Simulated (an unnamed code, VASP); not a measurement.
## One calculation of LiMg12, two programs

```
CELL_PARAMETERS angstrom
6.42000 0.00000 0.00000
-4.81500 8.33982 0.00000
0.00000 0.00000 5.21304
ATOMIC_POSITIONS crystal
Mg 0.07916 0.04742 0.99964
Mg 0.17254 0.25257 0.50235
Mg 0.95544 0.31198 0.99800
Mg 0.17588 0.58019 0.40569
Mg 0.99196 0.67719 0.95986
Mg 0.15455 0.89944 0.50285
Mg 0.49838 0.98705 0.06362
Mg 0.64432 0.22778 0.51470
Mg 0.51777 0.35383 0.01154
Mg 0.67900 0.55605 0.48703
Mg 0.39894 0.60600 0.88106
Mg 0.68426 0.92454 0.60490
Li 0.71227 0.79205 0.18560
```

Alike in both runs: functional PBEsol; k mesh 3 × 2 × 3; occupations fermi-dirac, width 0.1 eV; no spin polarisation.

The unnamed code relaxed the structure, and its values are those at the end. VASP's run is a single point on that final structure, the one shown.

|  | VASP | unnamed code |
| --- | --- | --- |
| version | VASP 6.6.1 | unnamed code |
| potentials or method | VASP PAW PBE potentials, release 64 (Mg, Li_sv) | scalar-relativistic, plane waves, PAW |
| plane-wave cutoff (eV) | 520 | 420 |
| valence electrons in the cell | 27 | 123 |

The unnamed code gave:

- rms of the force components (eV/Å): 0.006

**Question.** Estimate VASP's values.

**Answer.** rms of the force components (eV/Å): 0.007.

VASP's potentials were made for PBE, not for PBEsol. VASP's potentials hold 27 valence electrons a cell and the unnamed code's 123, so a difference there can come from the potentials and not from the codes.

The k mesh is coarse, so the values compare programs but aren't converged. Noted on VASP's run: the cutoff is under 1.25 times that of the potentials, so the pressure is a little rough.

Time and hardware:

|  | unnamed code | VASP |
| --- | --- | --- |
| wall time | 101 s | not given |
| run on | 2 threads | 1 core |
| processor | Intel Xeon Platinum 8488C (Sapphire Rapids) | Intel Xeon Platinum 8375C (Ice Lake) |
| launch command | `dft run input.yaml --threads 2 --pin off --max-ram 5120MiB --backend cpu --events-out ev --progress --plain --runs-dir out` | `mpirun -np 1 vasp_std > vasp.out` |

Each time is that of a single run on a shared host, so it is rough. The unnamed code's time covers its whole relaxation, of 13 steps. The unnamed code was a development build.
